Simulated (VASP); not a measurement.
# NiGe2O5: single point with PBE

Crystal: NiGe2O5.

```
Ni Ge O
1.0
     4.51024    0.00000    0.00000
     0.00000    4.51024    0.00000
     0.00000    0.00000    5.45434
Ni Ge O
1 2 5
Cartesian
  2.2551 2.2551 5.4435
  2.2551 0.0000 0.7193
  0.0000 2.2551 0.7193
  1.5783 0.0000 2.6966
  2.9319 0.0000 2.6966
  0.0000 1.5783 2.6966
  0.0000 2.9319 2.6966
  0.0000 0.0000 5.7640
```

The cell was generated, and may not be a known phase.

```yaml
Program: VASP 6.6.1
Task: single point
Functional: PBE
Potentials_or_basis: VASP PAW PBE potentials, release 64 (Ni, Ge_d, O)
Cutoff: 520 eV
k_mesh: 3 × 3 × 3
Occupations: gaussian, width 0.15 eV
Spin: collinear spin, ferromagnetic start
Starting_moments: "[2.0, 0.0, 0.0, 0.0, 0.0, 0.0, 0.0, 0.0] μB"
Dipole_correction: no
Further_INCAR_settings: ALGO = Normal; EDIFF = 1e-06; NBANDS = 48
```

* Pressure: 0.9 GPa
* Largest force: 0.454 eV/Å
* Band gap on the k mesh: zero (filled and empty bands overlap)
* Net moment: 0.00 μB per cell
* Valence electrons inside the program's atomic spheres: Ni 9.26; Ge 12.16; O 4.87

Forces on the atoms (eV/Å):
```
Ni   0.000  0.000 -0.042
Ge   0.000  0.000 -0.067
Ge   0.000  0.000 -0.067
O   -0.452  0.000  0.044
O    0.452  0.000  0.044
O    0.000 -0.452  0.044
O    0.000  0.452  0.044
O    0.000  0.000  0.000
```

Stress tensor (GPa, compression positive):
```
0.81 0.00 0.00
0.00 0.81 0.00
0.00 0.00 1.07
```

Levels at points of the mesh, in eV from the Fermi level:
Spin up:
```csv
k point,band 30,band 31,band 32,band 33,band 34,band 35,band 36,band 37,band 38,band 39
"(0.00, 0.00, 0.00)",-1.30,-0.93,-0.78,-0.78,0.02,1.40,1.64,1.64,3.08,5.30
```
Spin down:
| k point | band 31 | band 32 | band 33 | band 34 | band 35 | band 36 | band 37 | band 38 |
| --- | --- | --- | --- | --- | --- | --- | --- | --- |
| (0.00, 0.00, 0.00) | -0.93 | -0.78 | -0.78 | 0.02 | 1.40 | 1.64 | 1.64 | 3.08 |

Run time: 2.9 min on 1 thread of Intel(R) Xeon(R) Platinum 8259CL CPU @ 2.50GHz (Skylake/Cascade Lake), on a shared host, peak memory 0.27 GiB.

Caveat: the k points lie up to 0.46 Å⁻¹ apart; the moments typed at the start vanished in this run; semilocal functionals often make such compounds metallic where correlation or magnetic order opens a gap, which also shifts bond lengths. With open d or f shells a metallic result of PBE can be an artefact of self-interaction; +U or a hybrid may open a gap.
